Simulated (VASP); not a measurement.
# TiFeSO (P4/nmm) in VASP: single point with PBE+U

Aim: the single point of TiFeSO with PBE+U.

Program: VASP 6.6.1. These are calculated values, not measurements. Logs are shortened: lines on timing, memory, paths and dates and some standing lists are left out, and cuts for length are marked.

### Step 1. The cell of the first run

Symmetry: P4/nmm, No. 129, tetragonal system. Conventional cell: a = 4.104 Å, b = 4.104 Å, c = 10.642 Å, α = 90.00°, β = 90.00°, γ = 90.00°. Within 3.2 Å of Ti (site symmetry -4m2) lie 4 S at 2.41 Å and 4 Ti at 2.90 Å. Within 3.2 Å of S (site symmetry 4mm) lie 4 Ti at 2.41 Å. Fe (site symmetry -4m2) has 4 O at 2.05 Å within 2.7 Å. O (site symmetry 4mm) has 4 Fe at 2.05 Å within 2.7 Å.

### Step 2. Single point, PBE+U, collinear spin, antiferromagnetic start

INCAR

```
PREC     = Accurate       # precision mode
ENCUT    = 520            # plane-wave cutoff, eV
EDIFF    = 1E-7           # SCF threshold, eV
ISMEAR   = 1              # smearing method
SIGMA    = 0.1388         # smearing width, eV
LREAL    = False          # projectors in reciprocal space
LASPH    = True           # aspherical terms in the spheres
NELM     = 150            # most SCF steps
ALGO     = Normal         # electronic algorithm
ISIF     = 2              # what is computed and relaxed
LWAVE    = False          # write WAVECAR
LCHARG   = False          # write CHGCAR
ISPIN    = 2              # spin polarisation
MAGMOM   = 1 -1 0 0 4 -4 0 0 # initial moments
LORBIT   = 11             # projections on sites
LMAXMIX  = 4              # l up to which the mixer works
LDAU     = True           # DFT+U
LDAUTYPE = 2            
LDAUL    = 2 -1 2 -1      # shell
LDAUU    = 1.75 0 5.94 0  # U, eV
LDAUJ    = 0 0 0 0      
LDAUPRINT= 1            
GGA      = PE             # functional
NBANDS   = 46             # bands
```

KPOINTS

```
Automatic mesh
0
Gamma
  6 6 3
```

POSCAR

```
TiFeSO
1.0
    4.1042819944      0.0000000000      0.0000000000
    0.0000000000      4.1042819944      0.0000000000
    0.0000000000      0.0000000000     10.6417258329
Ti S Fe O
2 2 2 2
Direct
    0.7500000000      0.2500000000      0.5000000000
    0.2500000000      0.7500000000      0.5000000000
    0.2500000000      0.2500000000      0.3804283395
    0.7500000000      0.7500000000      0.6195716605
    0.2500000000      0.7500000000      0.0000000000
    0.7500000000      0.2500000000      0.0000000000
    0.2500000000      0.2500000000      0.9937738651
    0.7500000000      0.7500000000      0.0062261349
```

Potentials or basis: VASP PAW PBE potentials, release 64 (Ti_sv, S, Fe, O).

Started as:

```bash
> cat potpaw_PBE.64/Ti_sv/POTCAR potpaw_PBE.64/S/POTCAR potpaw_PBE.64/Fe/POTCAR potpaw_PBE.64/O/POTCAR > POTCAR
> mpirun -np 1 vasp_std > vasp.out
```

OUTCAR:

```text
PREC = Accurate
   ENCUT = 520
   EDIFF = 1E-7
   ISMEAR = 1
   LREAL = False
   LASPH = True
   NELM = 150
   ISIF = 2
   ISPIN = 2
   LORBIT = 11
   GGA = PE

 ion  position               nearest neighbor table
   1  0.750  0.250  0.500-   3 2.41   4 2.41   4 2.41   3 2.41   2 2.90   2 2.90   2 2.90   2 2.90

   2  0.250  0.750  0.500-   3 2.41   4 2.41   3 2.41   4 2.41   1 2.90   1 2.90   1 2.90   1 2.90

   3  0.250  0.250  0.380-   1 2.41   2 2.41   2 2.41   1 2.41
   4  0.750  0.750  0.620-   1 2.41   2 2.41   1 2.41   2 2.41
   5  0.250  0.750  0.000-   7 2.05   8 2.05   7 2.05   8 2.05   6 2.90   6 2.90   6 2.90   6 2.90

   6  0.750  0.250  0.000-   7 2.05   8 2.05   8 2.05   7 2.05   5 2.90   5 2.90   5 2.90   5 2.90

   7  0.250  0.250  0.994-   5 2.05   6 2.05   5 2.05   6 2.05
   8  0.750  0.750  0.006-   5 2.05   6 2.05   6 2.05   5 2.05

  LATTYP: Found a simple tetragonal cell.
 ALAT       =     4.1042819944
 C/A-ratio  =     2.5928349581

  Lattice vectors:

 A1 = (   4.1042819944,   0.0000000000,   0.0000000000)
 A2 = (   0.0000000000,   4.1042819944,   0.0000000000)
 A3 = (   0.0000000000,   0.0000000000,  10.6417258329)

Analysis of symmetry for initial positions (statically):
=====================================================================
 Subroutine PRICEL returns:
 Original cell was already a primitive cell.

 Routine SETGRP: Setting up the symmetry group for a
 simple tetragonal supercell.

 Subroutine GETGRP returns: Found 16 space group operations
 (whereof  4 operations were pure point group operations)
 out of a pool of 16 trial point group operations.

The static configuration has the point symmetry C_2h.
 The point group associated with its full space group is D_4h.

Analysis of symmetry for dynamics (positions and initial velocities):
=====================================================================
 Subroutine PRICEL returns:
 Original cell was already a primitive cell.

 Routine SETGRP: Setting up the symmetry group for a
 simple tetragonal supercell.

 Subroutine GETGRP returns: Found 16 space group operations
 (whereof  4 operations were pure point group operations)
 out of a pool of 16 trial point group operations.

The dynamic configuration has the point symmetry C_2h.
 The point group associated with its full space group is D_4h.

Analysis of structural, dynamic, and magnetic symmetry:
=====================================================================
 Subroutine PRICEL returns:
 Original cell was already a primitive cell.

[... 296 lines left out ...]
  ext. energy  EPLUGINS =         0.00000000
  ---------------------------------------------------
  free energy    TOTEN  =       -51.28721875 eV

  energy without entropy =      -51.29393208  energy(sigma->0) =      -51.28945652

 E-fermi :   2.7745     XC(G=0):  -8.2669

 val. band max:        2.7691038634   @ k =   0.3333   0.3333   0.0000
 cond. band min:       2.8579723760   @ k =   0.3333   0.0000   0.0000
 fundamental gap:      0.0888685126
 Fermi energy:         2.7745014963

 spin component 1

 k-point     1 :       0.0000    0.0000    0.0000
  band No.  band energies     occupation
      1     -54.9742      1.00000
      2     -54.8880      1.00000
      3     -31.4700      1.00000
      4     -31.3719      1.00000
      5     -31.2871      1.00000
      6     -31.2871      1.00000
[... 929 lines left out ...]
     43       7.0595      0.00000
     44       7.5054      0.00000
 Fermi energy:         2.7745014963

 spin component 2

 k-point     1 :       0.0000    0.0000    0.0000
  band No.  band energies     occupation
      1     -54.9742      1.00000
      2     -54.8880      1.00000
      3     -31.4700      1.00000
      4     -31.3719      1.00000
      5     -31.2871      1.00000
      6     -31.2871      1.00000
[... 929 lines left out ...]
     43       7.0595      0.00000
     44       7.5054      0.00000
 [bands above 44 left out]

------------------------ aborting loop because EDIFF is reached ----------------------------------------

  FORCE on cell =-STRESS in cart. coord.  units (eV):
  Direction    XX          YY          ZZ          XY          YZ          ZX
  --------------------------------------------------------------------------------------
  -------------------------------------------------------------------------------------
  Total       -1.9704489     -1.9704489     -0.0363686      0.0000000     -0.0000000      0.0000000
  in kB      -17.6112149    -17.6112149     -0.3250501      0.0000000     -0.0000000      0.0000000
  external PRESSURE =     -11.8491599 kB  Pullay stress =       0.0000000 kB

 VOLUME and BASIS-vectors are now :
 -----------------------------------------------------------------------------
  energy-cutoff  :      520.00
  volume of cell :      179.26
      direct lattice vectors                 reciprocal lattice vectors
     4.104281994  0.000000000  0.000000000     0.243647976  0.000000000  0.000000000
     0.000000000  4.104281994  0.000000000     0.000000000  0.243647976  0.000000000
     0.000000000  0.000000000 10.641725833     0.000000000  0.000000000  0.093969720

 POSITION                                       TOTAL-FORCE (eV/Angst)
 -----------------------------------------------------------------------------------
      3.07821      1.02607      5.32086         0.000000     -0.000000     -0.000000
      1.02607      3.07821      5.32086        -0.000000      0.000000      0.000000
      1.02607      1.02607      4.04841         0.000000     -0.000000     -0.014446
      3.07821      3.07821      6.59331        -0.000000     -0.000000      0.014446
      1.02607      3.07821      0.00000         0.000000     -0.000000     -0.000000
      3.07821      1.02607      0.00000        -0.000000      0.000000      0.000000
      1.02607      1.02607     10.57547        -0.000000      0.000000      0.052439
      3.07821      3.07821      0.06626        -0.000000     -0.000000     -0.052439
 -----------------------------------------------------------------------------------
    total drift:                                0.000000     -0.000000     -0.000000

  FREE ENERGIE OF THE ION-ELECTRON SYSTEM (eV)
  ---------------------------------------------------
  free  energy   TOTEN  =       -51.2872187476 eV

  energy  without entropy=      -51.2939320797  energy(sigma->0) =      -51.28945652

 total charge

# of ion       s       p       d       tot
------------------------------------------
    1        2.170   6.140   1.950  10.260
    2        2.170   6.140   1.950  10.260
    3        1.331   2.424   0.000   3.755
    4        1.331   2.424   0.000   3.755
    5        0.330   0.355   6.091   6.775
    6        0.330   0.355   6.091   6.775
    7        1.548   3.464   0.000   5.011
    8        1.548   3.464   0.000   5.011
--------------------------------------------------
tot         10.757  24.765  16.081  51.604

 magnetization (x)

# of ion       s       p       d       tot
------------------------------------------
    1        0.000   0.000   0.000   0.000
    2       -0.000  -0.000  -0.000  -0.000
    3        0.000   0.000   0.000   0.000
    4        0.000   0.000   0.000   0.000
    5        0.024   0.029   3.780   3.833
    6       -0.024  -0.029  -3.780  -3.833
    7        0.000   0.000   0.000   0.000
    8        0.000   0.000   0.000   0.000
--------------------------------------------------
tot          0.000   0.000   0.000   0.000
```

OSZICAR:

```text
N       E                     dE             d eps       ncg     rms          rms(c)
DAV:   1     0.777711302648E+03    0.77771E+03   -0.28761E+04  3680   0.142E+03
DAV:   2     0.788728677620E+02   -0.69884E+03   -0.66173E+03  3728   0.421E+02
[... 20 lines left out ...]
DAV:  23    -0.512872136134E+02    0.73599E-05   -0.36256E-05  5966   0.505E-02    0.271E-02
DAV:  24    -0.512872171151E+02   -0.35017E-05   -0.96206E-06  4738   0.219E-02    0.109E-02
DAV:  25    -0.512872193862E+02   -0.22711E-05   -0.94174E-06  5014   0.307E-02    0.428E-03
DAV:  26    -0.512872190296E+02    0.35668E-06   -0.16221E-06  4622   0.959E-03    0.248E-03
DAV:  27    -0.512872188407E+02    0.18883E-06   -0.27298E-07  4370   0.473E-03    0.171E-03
DAV:  28    -0.512872187476E+02    0.93166E-07   -0.24378E-07  4072   0.349E-03
   1 F= -.51287219E+02 E0= -.51289457E+02  d E =0.671333E-02  mag=     0.0000
```

It took 7.1 min on 1 thread of Intel Xeon 8481C, shared host; peak memory 0.49 GiB.

Results:

| Quantity | Value |
| --- | --- |
| Free energy | -51.2872 eV |
| Pressure | -1.2 GPa |
| Largest force | 0.052 eV/Å |
| Band gap on the k mesh | zero (filled and empty bands overlap) |
| Net moment | 0.00 μB per cell |
| Site moments | Ti +0.00, -0.00; S +0.00; Fe +3.83, -3.83; O +0.00 μB |
| Valence electrons inside the program's atomic spheres | Ti 10.26; S 3.75; Fe 6.78; O 5.01 |

Forces on the atoms (eV/Å):
```
Ti   0.000  0.000  0.000
Ti   0.000  0.000  0.000
S    0.000  0.000 -0.014
S    0.000  0.000  0.014
Fe   0.000  0.000  0.000
Fe   0.000  0.000  0.000
O    0.000  0.000  0.052
O    0.000  0.000 -0.052
```

Stress tensor (GPa, compression positive):
```
-1.76  0.00  0.00
 0.00 -1.76  0.00
 0.00  0.00 -0.03
```

Eigenvalues of the final occupation matrices:
```
    site  spin  trace               eigenvalues
site 1 d     1   0.99  0.13 0.13 0.19 0.19 0.35
site 1 d     2   0.99  0.13 0.13 0.19 0.19 0.35
site 2 d     1   0.99  0.13 0.13 0.19 0.19 0.35
site 2 d     2   0.99  0.13 0.13 0.19 0.19 0.35
site 5 d     1   4.95  0.96 0.98 0.98 0.98 1.06
site 5 d     2   1.16  0.03 0.03 0.04 0.15 0.93
site 6 d     1   1.16  0.03 0.03 0.04 0.15 0.93
site 6 d     2   4.95  0.96 0.98 0.98 0.98 1.06
```

The gap in the log of VASP goes by the Fermi energy; the results here count the filled bands.